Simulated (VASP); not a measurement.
Crystal: MoSe3.

```xyz
4
Lattice="4.6325 0.0000 0.0000 0.0000 4.6325 0.0000 0.0000 0.0000 4.6325" Properties=species:S:1:pos:R:3 pbc="T T T"
Mo    0.0000    0.0000    0.0000
Se    0.0000    2.3162    2.3162
Se    2.3162    0.0000    2.3162
Se    2.3162    2.3162    0.0000
```

The cell was built from a structure type or drawn by symmetry, and may not be a known phase.

- Program: VASP 6.6.1
- Task: relaxation of cell and atoms
- Functional: PBE
- Potentials or basis: VASP PAW PBE potentials, release 64 (Mo_sv, Se)
- Cutoff: 500 eV
- k mesh: 3 × 3 × 3
- Occupations: gaussian, width 0.15 eV
- Spin: collinear spin
- Starting moments: [1.0, 0.0, 0.0, 0.0] μB

At the start: pressure -10.5 GPa; volume 24.85 Å³/atom.

Task: Where does the relaxation end?

Result: Over 4 steps the energy falls by 285.3 meV/atom and the volume is 18.58 Å³/atom (-25.2 %); space group Pm-3m (No. 221, to 0.1 Å) before and after; moment 1.08 μB per cell.

The path:
```csv
step,energy change (eV),largest force (eV/Å),pressure (GPa),volume (Å³)
1,0.0000,0.0000,-10.49,99.41
2,-1.0923,0.0000,-4.11,77.78
3,-1.1299,0.0000,2.32,72.55
4,-1.1412,0.0000,-0.21,74.33
```

Final structure:
```cif
data_structure
_symmetry_space_group_name_H-M 'P 1'
_symmetry_Int_Tables_number 1
_cell_length_a 4.2045
_cell_length_b 4.2045
_cell_length_c 4.2045
_cell_angle_alpha 90.000
_cell_angle_beta 90.000
_cell_angle_gamma 90.000
_cell_volume 74.33
loop_
_atom_site_label
_atom_site_type_symbol
_atom_site_fract_x
_atom_site_fract_y
_atom_site_fract_z
_atom_site_occupancy
Mo1 Mo 0.00000 0.00000 0.00000 1
Se1 Se 0.00000 0.50000 0.50000 1
Se2 Se 0.50000 0.00000 0.50000 1
Se3 Se 0.50000 0.50000 0.00000 1
```

Caveat: the k points lie up to 0.50 Å⁻¹ apart in the final cell; the volume moved by over 15 % at a fixed basis, so the end points are rough.

Cost: the PBE cell relaxation behind this (4 atoms in its input) took 80 s (wall time) on one MPI rank of AMD EPYC 9R45 (Zen 5). Launch command: `mpirun -np 1 vasp_std > vasp.out`. The host was shared, so the time is rough.
